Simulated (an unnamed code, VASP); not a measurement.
**Two plane-wave programs on GaBiSe3**

```
CELL_PARAMETERS angstrom
4.09009 0.02634 0.00733
-0.04035 6.43351 -0.07250
-0.00324 -1.17215 6.33224
ATOMIC_POSITIONS crystal
Ga 0.50185 0.35050 0.44049
Bi 0.00207 0.17960 0.84687
Se 0.50226 0.00403 0.52568
Se 0.50205 0.44644 0.10155
Se 0.00178 0.51943 0.64540
```

Change from the starting cell: species swapped into the KAgCl3 type (P1, No. 1).

Alike in both runs: functional PBE; k mesh 8 × 6 × 6; occupations gaussian, width 0.02 eV; no spin polarisation.

The unnamed code relaxed the structure, and its values are those at the end. VASP's run is a single point on that final structure, the one shown.

|  | VASP | unnamed code |
| --- | --- | --- |
| version | VASP 6.6.1 | unnamed code |
| potentials or method | VASP PAW PBE potentials, release 64 (Ga_d, Bi_d, Se) | scalar-relativistic, plane waves, PAW |
| plane-wave cutoff (eV) | 520 | 420 |
| valence electrons in the cell | 46 | 76 |

```csv
,VASP,unnamed code,unnamed code less VASP
gap on the k mesh at the Fermi level (eV),1.20,1.20,+0.008
least direct gap on the mesh (eV),1.56,1.56,+0.006
pressure (GPa),0.1,0.0,-0.05
rms of the force components (eV/Å),0.008,0.002,-0.0057
```

VASP's potentials hold 46 valence electrons a cell and the unnamed code's 76, so a difference there can come from the potentials and not from the codes.

Spin-orbit coupling is off throughout.

Run times:

- unnamed code: 18 min of wall time on 1 thread of an Intel Xeon at 2.7 GHz, started by `dft run input.yaml --threads 1 --pin off --max-ram 2560MiB --backend cpu --events-out ev --progress --plain --runs-dir out`.

Each run was timed once on a shared host, so it is rough. The unnamed code's time covers its whole relaxation, of 10 steps. The unnamed code was a development build. These times show the scale of the cost.
